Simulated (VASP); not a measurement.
# HPb8 (P-3m1) in VASP: single point with PBE

Aim: the single point of HPb8 with PBE.

Program: VASP 6.6.1. These are calculated values, not measurements. Logs are shortened: lines on timing, memory, paths and dates and some standing lists are left out, and cuts for length are marked.

## 1. The cell of the first run

It takes space group P-3m1 (No. 164, trigonal). The conventional cell has a = 7.408 Å, b = 7.408 Å, c = 5.488 Å, α = 90.00°, β = 90.00°, γ = 120.00°. Within 3.8 Å of Pb (site symmetry m) lie 1 H at 2.56 Å and 12 Pb at 3.42 to 3.74 Å. Pb (site symmetry 3m) has 12 Pb at 3.42 to 3.70 Å and 3 H at 4.47 Å within 4.5 Å. H (site symmetry -3m) has 6 Pb at 2.56 Å within 3.4 Å.

## 2. Single point, PBE

INCAR

```
SYSTEM = HPb8
PREC = Accurate
ENCUT = 520
EDIFF = 1E-6
ISMEAR = 0
SIGMA = 0.1
LREAL = .False.
LASPH = .True.
NELM = 60
ALGO = Normal
ISIF = 2
LWAVE = .False.
LCHARG = .False.
GGA = PE
NBANDS = 66
```

KPOINTS

```
regular mesh
0
Gamma
  3 3 4
  0 0 0
```

POSCAR

```
HPb8
1.0
    7.4077718262      0.0000000001      0.0000000000
   -3.7038859132      6.4153185869      0.0000000000
    0.0000000000      0.0000000000      5.4875276102
Pb H
8 1
Direct
    0.1681723327      0.3363446654      0.2509622434
    0.1681723327      0.8318276673      0.2509622434
    0.6666666667      0.3333333333      0.2375740674
    0.6636553346      0.8318276673      0.2509622434
    0.3363446654      0.1681723327      0.7490377566
    0.3333333333      0.6666666667      0.7624259326
    0.8318276673      0.1681723327      0.7490377566
    0.8318276673      0.6636553346      0.7490377566
    0.0000000000      0.0000000000      0.0000000000
```

Potentials or basis: VASP PAW PBE potentials, release 64 (Pb_d, H).

Launch:

```
$ cat potpaw_PBE.64/Pb_d/POTCAR potpaw_PBE.64/H/POTCAR > POTCAR
$ mpirun -np 1 vasp_std > vasp.out
```

OUTCAR:

```text
SYSTEM = HPb8
   PREC = Accurate
   ENCUT = 520
   EDIFF = 1E-6
   ISMEAR = 0
   LREAL = .False.
   LASPH = .True.
   NELM = 60
   ISIF = 2
   GGA = PE

 ion  position               nearest neighbor table
   1  0.168  0.336  0.251-   6 3.42   7 3.48   5 3.48   7 3.50   5 3.50   6 3.52   4 3.67   2 3.67
                             3 3.70   3 3.70   4 3.74   2 3.74
   2  0.168  0.832  0.251-   6 3.42   8 3.48   5 3.48   8 3.50   5 3.50   6 3.52   4 3.67   1 3.67
                             3 3.70   3 3.70   4 3.74   1 3.74
   3  0.667  0.333  0.238-   7 3.42   5 3.42   8 3.42   7 3.52   5 3.52   8 3.52   1 3.70   4 3.70
                             2 3.70   2 3.70   1 3.70   4 3.70
   4  0.664  0.832  0.251-   6 3.42   8 3.48   7 3.48   8 3.50   7 3.50   6 3.52   2 3.67   1 3.67
                             3 3.70   3 3.70   2 3.74   1 3.74
   5  0.336  0.168  0.749-   3 3.42   1 3.48   2 3.48   1 3.50   2 3.50   3 3.52   7 3.67   8 3.67
                             6 3.70   6 3.70   7 3.74   8 3.74
   6  0.333  0.667  0.762-   2 3.42   4 3.42   1 3.42   2 3.52   4 3.52   1 3.52   8 3.70   5 3.70
                             7 3.70   7 3.70   8 3.70   5 3.70
   7  0.832  0.168  0.749-   3 3.42   1 3.48   4 3.48   1 3.50   4 3.50   3 3.52   5 3.67   8 3.67
                             6 3.70   6 3.70   5 3.74   8 3.74
   8  0.832  0.664  0.749-   3 3.42   2 3.48   4 3.48   2 3.50   4 3.50   3 3.52   5 3.67   7 3.67
                             6 3.70   6 3.70   5 3.74   7 3.74
   9  0.000  0.000  0.000-

  LATTYP: Found a hexagonal cell.
 ALAT       =     7.4077718262
 C/A-ratio  =     0.7407797836

  Lattice vectors:

 A1 = (   7.4077718262,   0.0000000001,   0.0000000000)
 A2 = (  -3.7038859132,   6.4153185869,   0.0000000000)
 A3 = (   0.0000000000,   0.0000000000,   5.4875276102)

Analysis of symmetry for initial positions (statically):
=====================================================================
 Subroutine PRICEL returns:
 Original cell was already a primitive cell.

 Routine SETGRP: Setting up the symmetry group for a
 hexagonal supercell.

 Subroutine GETGRP returns: Found 12 space group operations
 (whereof 12 operations were pure point group operations)
 out of a pool of 24 trial point group operations.

The static configuration has the point symmetry D_3d.

Analysis of symmetry for dynamics (positions and initial velocities):
=====================================================================
 Subroutine PRICEL returns:
 Original cell was already a primitive cell.

 Routine SETGRP: Setting up the symmetry group for a
 hexagonal supercell.

 Subroutine GETGRP returns: Found 12 space group operations
[... 113 lines left out ...]
   NELECT =     113.0000    total number of electrons
   NUPDOWN=      -1.0000    fix difference up-down
   EMIN   =  10.00;   EMAX   =-10.00  energy-range for DOS
   EFERMI =   0.00;   METHOD = LEGACY
   ISMEAR =     0;   SIGMA  =   0.10  broadening in eV -4-tet -1-fermi 0-gaus
   EFERMI_NEDOS =   21; number of points for ismear=-14 and -15
   IALGO  =     38    algorithm
   IMIX   =      4    mixing-type and parameters
     AMIX     =   0.40;   BMIX     =  1.00
     AMIX_MAG =   1.60;   BMIX_MAG =  1.00
  volume/ion in A,a.u.               =      28.98       195.54
  Fermi-wavevector in a.u.,A,eV,Ry     =   1.238816  2.341023 20.880385  1.534665
  Thomas-Fermi vector in A             =   2.373325
   LORBIT       =      0    0 simple, 1 ext, 2 COOP (PROOUT), +10 PAW based schemes
   GGA     = PE    functional components
   LHFCALC =     F    Hartree Fock is set to
   AEXX    =    0.0000 exact exchange contribution
   IVDW    =     0    specifies the selected vdW correction
   LEPSILON=     F    determine dielectric tensor
   LRPA    =     F    only Hartree local field effects (RPA)
 non-spin polarized calculation
 Gauss-broadening in eV      SIGMA  =   0.10
  energy-cutoff  :      520.00
  volume of cell :      260.78
 maximum number of plane-waves:      7076
 NGX is ok and might be reduce to    56

 number of electron     112.9999987 magnetization

 Free energy of the ion-electron system (eV)
  ---------------------------------------------------
  ext. energy  EPLUGINS =         0.00000000
  ---------------------------------------------------
  free energy    TOTEN  =       -30.67694965 eV

  energy without entropy =      -30.66068035  energy(sigma->0) =      -30.66881500

 E-fermi :   6.6021     XC(G=0):  -9.9069

 val. band max:        6.5841659526   @ k =   0.3333   0.3333   0.0000
 cond. band min:       6.6470652591   @ k =   0.0000   0.0000   0.0000
 fundamental gap:      0.0628993065
 Fermi energy:         6.6021030649

 k-point     1 :       0.0000    0.0000    0.0000
  band No.  band energies     occupation
      1     -10.5929      2.00000
      2     -10.5776      2.00000
      3     -10.5776      2.00000
      4     -10.5480      2.00000
      5     -10.5182      2.00000
      6     -10.5157      2.00000
[... 679 lines left out ...]
     65       9.8166      0.00000
     66      10.3109      0.00000

------------------------ aborting loop because EDIFF is reached ----------------------------------------

  FORCE on cell =-STRESS in cart. coord.  units (eV):
  Direction    XX          YY          ZZ          XY          YZ          ZX
  --------------------------------------------------------------------------------------
  -------------------------------------------------------------------------------------
  Total       -0.1227504     -0.1227504     -0.2617304      0.0000000     -0.0000000      0.0000000
  in kB       -0.7541384     -0.7541384     -1.6079861      0.0000000     -0.0000000      0.0000000
  external PRESSURE =      -1.0387543 kB  Pullay stress =       0.0000000 kB

 VOLUME and BASIS-vectors are now :
 -----------------------------------------------------------------------------
  energy-cutoff  :      520.00
  volume of cell :      260.78
      direct lattice vectors                 reciprocal lattice vectors
     7.407771826  0.000000000  0.000000000     0.134993359  0.077938452  0.000000000
    -3.703885913  6.415318587  0.000000000    -0.000000000  0.155876904  0.000000000
     0.000000000  0.000000000  5.487527610     0.000000000  0.000000000  0.182231429

 POSITION                                       TOTAL-FORCE (eV/Angst)
 -----------------------------------------------------------------------------------
     -0.00000      2.15776      1.37716        -0.000000      0.015155     -0.016494
     -1.83521      5.33644      1.37716         0.013125     -0.007577     -0.016494
      3.70389      2.13844      1.30369         0.000000     -0.000000     -0.009467
      1.83521      5.33644      1.37716        -0.013125     -0.007577     -0.016494
      1.86867      1.07888      4.11037         0.013125      0.007577      0.016494
     -0.00000      4.27688      4.18383         0.000000     -0.000000      0.009467
      5.53910      1.07888      4.11037        -0.013125      0.007577      0.016494
      3.70389      4.25756      4.11037         0.000000     -0.015155      0.016494
      0.00000      0.00000      0.00000         0.000000     -0.000000      0.000000
 -----------------------------------------------------------------------------------
    total drift:                                0.000000      0.000000      0.000000

  FREE ENERGIE OF THE ION-ELECTRON SYSTEM (eV)
  ---------------------------------------------------
  free  energy   TOTEN  =       -30.6769496481 eV

  energy  without entropy=      -30.6606803481  energy(sigma->0) =      -30.66881500
```

It took 2.1 min on 1 thread of AMD EPYC 9R45 (Zen 5), shared host; peak memory 0.37 GiB.

What came out:

```
Free energy            : -30.6769 eV
Pressure               : -0.1 GPa
Largest force          : 0.022 eV/Å
Band gap on the k mesh : zero (an odd number of electrons rules out a gap without spin polarisation)
```

Forces in eV/Å, atoms in the order of the input:
```
Pb   0.000  0.015 -0.016
Pb   0.013 -0.008 -0.016
Pb   0.000  0.000 -0.009
Pb  -0.013 -0.008 -0.016
Pb   0.013  0.008  0.016
Pb   0.000  0.000  0.009
Pb  -0.013  0.008  0.016
Pb   0.000 -0.015  0.016
H    0.000  0.000  0.000
```

Levels at points of the mesh, in eV from the Fermi level:
```
           k point  band 54  band 55  band 56  band 57  band 58  band 59  band 60  band 61
(0.00, 0.00, 0.00)    -0.80    -0.80    -0.51    -0.50    -0.50     0.04     1.13     1.13
(0.00, 0.00, 0.50)    -3.43     0.40     1.61     2.20     2.50     2.50     2.72     2.73
```

Caveat: spin-orbit coupling is left out, which moves the levels of the heavy elements.

The gap in the log of VASP goes by the Fermi energy; the results here count the filled bands.